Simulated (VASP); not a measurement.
Wanted: the native input for a VASP 6.6.1 run.

```
Task                   : single point
Functional             : PBE
Potentials or basis    : VASP PAW PBE potentials, release 64 (Rb_sv, Nb_sv, Te)
Cutoff                 : 520 eV
k mesh                 : 12 × 12 × 4
Occupations            : gaussian, width 0.02 eV
Spin                   : no spin polarisation
Dipole correction      : no
Further INCAR settings : ALGO = Normal; EDIFF = 1e-06; NBANDS = 25
```

The structure of RbNbTe2 lies in POSCAR:

```
RbNbTe2
1.0
    3.9711208035      0.0000000295      0.0000000000
   -1.9855604273      3.4390914826      0.0000000000
    0.0000000000      0.0000000000      9.2867542341
Rb Nb Te
1 1 2
Direct
    0.0000000000      0.0000000000      0.5000000000
    0.0000000000      0.0000000000      0.0000000000
    0.3333333333      0.6666666667      0.1865211483
    0.3333333333      0.6666666667      0.8134788517
```

These files were run (other wordings do the same):

INCAR

```
PREC = Accurate ; ENCUT = 520
EDIFF = 1E-6 ; ISMEAR = 0
SIGMA = 0.02 ; LREAL = F
LASPH = T ; NELM = 60
ALGO = Normal ; ISIF = 2
LWAVE = F ; LCHARG = F
GGA = PE ; NBANDS = 25
```

KPOINTS

```
Automatic mesh
0
Gamma
  12 12 4
```

Potentials or basis: VASP PAW PBE potentials, release 64 (Rb_sv, Nb_sv, Te).

The run is started by

```bash
$ cat potpaw_PBE.64/Rb_sv/POTCAR potpaw_PBE.64/Nb_sv/POTCAR potpaw_PBE.64/Te/POTCAR > POTCAR
$ mpirun -np 1 vasp_std > vasp.out
```

It gave:

| Quantity | Value |
| --- | --- |
| Pressure | -2.1 GPa |
| Largest force | 0.012 eV/Å |
| Band gap on the k mesh | 0.46 eV (least direct gap 0.66 eV) |

Caveat: spin-orbit coupling is left out, which moves the levels of the heavy elements.

Run time: 3.5 min on 1 thread of Oxide Virtual Turin-like Processor, with other jobs on the host, peak memory 0.33 GiB.
